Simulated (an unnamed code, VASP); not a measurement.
## One calculation of Ti3Ni, two programs

Contents of INCAR:

```
SYSTEM = Ti3Ni
ALGO = All
EDIFF = 1E-6
ENCUT = 550
GGA = PS
GGA_COMPAT = .FALSE.
ISEARCH = 1
ISIF = 2
ISMEAR = -1
ISPIN = 2
KPAR = 4
LASPH = .TRUE.
LCHARG = .FALSE.
LMAXMIX = 4
LORBIT = 11
LREAL = .FALSE.
LWAVE = .FALSE.
MAGMOM = 1 1 1 1
NBANDS = 35
NELM = 300
PREC = Accurate
SIGMA = 0.05
```

File KPOINTS:

```
k-points
0
G
  7 7 7
  0 0 0
```

POSCAR

```
Ti3Ni
1.0
    3.9087636337      0.0000000000      0.0000000000
    0.0000000000      3.9087636337      0.0000000000
    0.0000000000      0.0000000000      3.9087636337
Ni Ti
1 3
Direct
    0.0000000000      0.0000000000      0.0000000000
    0.5000000000      0.5000000000      0.0000000000
    0.5000000000      0.0000000000      0.5000000000
    0.0000000000      0.5000000000      0.5000000000
```

input.yaml

```yaml
crystal:
  lattice:
    - [3.9087636337, 0.0, 0.0]
    - [0.0, 3.9087636337, 0.0]
    - [0.0, 0.0, 3.9087636337]
  atoms:
    - { symbol: Ni, position: [0.0, 0.0, 0.0], spin: 1.0 }
    - { symbol: Ti, position: [0.5, 0.5, 0.0], spin: 1.0 }
    - { symbol: Ti, position: [0.5, 0.0, 0.5], spin: 1.0 }
    - { symbol: Ti, position: [0.0, 0.5, 0.5], spin: 1.0 }
kpoints:
  mp_grid: { grid: [7, 7, 7] }
scf:
  occupations: { method: fermi_dirac, width: 0.05 }
hamiltonian:
  xc: pbesol
  pseudopotentials: { kind: all_electron, lapw: { basis_error: 0.001 } }
magnetization:
  spin_polarized: true
output:
  forces: true
  stress: true
  eigenvalues: true
```

Change from the starting cell: volume scaled by 0.98.

Alike in both runs: task single point; functional PBEsol; k mesh 7 × 7 × 7; occupations fermi-dirac, width 0.05 eV; collinear spin.

|  | VASP | unnamed code |
| --- | --- | --- |
| version | VASP 6.6.1 | unnamed code |
| potentials or method | VASP PAW PBE potentials, release 64 (Ni, Ti_sv), cutoff 550 eV | all-electron LAPW, scalar-relativistic |

The unnamed code gave:

| Quantity | Value |
| --- | --- |
| gap on the k mesh at the Fermi level (eV) | none |
| pressure (GPa) | -2.6 |
| net moment per atom (μB) | 0.00 |

Question: Estimate VASP's values.

Answer: gap on the k mesh at the Fermi level (eV): none; pressure (GPa): -2.7; net moment per atom (μB): 0.00.

VASP's potentials were made for PBE, not for PBEsol. A gap of «none» marks a metal or a gap that the smearing closes. The unnamed code ran all-electron here, and VASP with PAW potentials.

Time and hardware:

- unnamed code: 10 s of wall time on 4 threads of an Arm Neoverse V2, started by `dft run input.yaml --threads 4 --pin off --max-ram 12288MiB --backend cpu --events-out ev --progress --plain --runs-dir out`.

Each time is that of a single run on a host shared with other jobs, which can slow it. A time includes anything else that the run computed. The unnamed code was a development build. These times show the scale of the cost.
